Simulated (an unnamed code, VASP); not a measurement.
One calculation of Sr, two programs

```xyz
3
Lattice="6.7289 0.0000 0.0000 -3.3644 5.8274 0.0000 0.0000 0.0000 4.0139" Properties=species:S:1:pos:R:3 pbc="T T T"
Sr   -3.3644    5.8274    0.0000
Sr    0.0000    3.8849    2.0069
Sr    3.3644    1.9425    2.0069
```

Alike in both runs: task single point; functional PBEsol; k mesh 6 × 6 × 9; occupations fermi-dirac, width 0.1 eV; no spin polarisation.

|  | VASP | unnamed code |
| --- | --- | --- |
| version | VASP 6.6.1 | unnamed code |
| potentials or method | VASP PAW PBE potentials, release 64 (Sr_sv) | plane waves (420 eV) with PAW, scalar-relativistic |
| plane-wave cutoff (eV) | 520 | 420 |
| valence electrons in the cell | 30 | 30 |

```tsv
	VASP	unnamed code	unnamed code less VASP
pressure (GPa)	0.0	0.0	-0.01
```

VASP's potentials were made for PBE, not for PBEsol, and the unnamed code warns of the same on its side.
